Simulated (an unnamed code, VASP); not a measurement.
**One calculation of LaNb2F3, two programs**

```
CELL_PARAMETERS angstrom
3.04393 0.00000 0.00000
0.00000 3.04393 0.00000
0.00000 0.00000 13.02645
ATOMIC_POSITIONS crystal
La 0.50000 0.50000 0.50000
Nb 0.50000 0.50000 0.88888
Nb 0.50000 0.50000 0.11112
F 0.00000 0.00000 0.00000
F 0.00000 0.00000 0.59891
F 0.00000 0.00000 0.40109
```

Change from the starting cell: species swapped into the MgSc3Ru2 type (P4/mmm, No. 123).

Alike in both runs: functional PBE; k mesh 12 × 12 × 4; occupations gaussian, width 0.1 eV; no spin polarisation.

The unnamed code relaxed the structure, and its values are those at the end. VASP's run is a single point on that final structure, the one shown.

|  | VASP | unnamed code |
| --- | --- | --- |
| version | VASP 6.6.1 | unnamed code |
| potentials or method | VASP PAW PBE potentials, release 64 (La, Nb_sv, F) | scalar-relativistic, plane waves, PAW |
| plane-wave cutoff (eV) | 520 | 420 |
| valence electrons in the cell | 58 | 58 |

```csv
,VASP,unnamed code,unnamed code less VASP
gap on the k mesh at the Fermi level (eV),none,none,-
pressure (GPa),-0.2,0.0,+0.23
rms of the force components (eV/Å),0.004,0.000,-0.0034
```

A gap of «none» marks a metal or a gap that the smearing closes.

Spin-orbit coupling is off throughout.

Time and hardware:

- unnamed code: 281 s of wall time on 1 thread of an Intel Xeon 6975P-C (Granite Rapids), started by `dft run input.yaml --threads 1 --pin off --max-ram 2560MiB --backend cpu --events-out ev --progress --plain --runs-dir out`.

Each time is that of a single run on a host shared with other jobs, which can slow it. The unnamed code's time covers its whole relaxation, of 12 steps. The unnamed code was a development build.
